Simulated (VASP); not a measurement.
Write the native input for VASP 6.6.1 that does the following.

| Property | Result |
| --- | --- |
| Task | single point |
| Functional | PBE |
| Potentials or basis | VASP PAW PBE potentials, release 64 (Si, Sn_d) |
| Cutoff | 500 eV |
| k mesh | 4 × 4 × 4 |
| Occupations | gaussian, width 0.2 eV |
| Spin | no spin polarisation |
| Dipole correction | no |
| Further INCAR settings | ALGO = Normal; EDIFF = 1e-06; NBANDS = 28 |

The structure of Si6Sn lies in POSCAR:

```
Si6Sn
1.0
    0.0000000000      4.0147847036      4.0147847036
    4.0147847036      0.0000000000      4.0147847036
    4.0147847036      4.0147847036      0.0000000000
Si Sn
6 1
Direct
    0.5000000000      0.0000000000      0.0000000000
    0.0000000000      0.5000000000      0.5000000000
    0.0000000000      0.5000000000      0.0000000000
    0.5000000000      0.0000000000      0.5000000000
    0.0000000000      0.0000000000      0.5000000000
    0.5000000000      0.5000000000      0.0000000000
    0.5000000000      0.5000000000      0.5000000000
```

The cell was generated, and may not be a known phase.

These files were run (other wordings do the same):

INCAR

```
  ALGO = Normal
  EDIFF = 1E-6
  ENCUT = 500
  GGA = PE
  GGA_COMPAT = False
  ISIF = 2
  ISMEAR = 0
  LASPH = True
  LCHARG = False
  LREAL = False
  LWAVE = False
  NBANDS = 28
  NELM = 120
  PREC = Accurate
  SIGMA = 0.2
```

KPOINTS

```
k-points
0
Gamma
  4 4 4
```

Potentials or basis: VASP PAW PBE potentials, release 64 (Si, Sn_d).

Run with:

```sh
$ cat potpaw_PBE.64/Si/POTCAR potpaw_PBE.64/Sn_d/POTCAR > POTCAR
$ mpirun -np 1 vasp_std > vasp.out
```

It gave:

```
Pressure               : -0.8 GPa
Band gap on the k mesh : zero (bands 19 and 20 overlap by 0.25 eV)
```

Caveat: semilocal functionals underestimate gaps, and a narrow one can read as zero; spin-orbit coupling is left out, which moves the levels of the heavy elements.

Run time: 43 s on 1 thread of Intel Xeon 8481C, with other jobs on the host, peak memory 0.25 GiB.
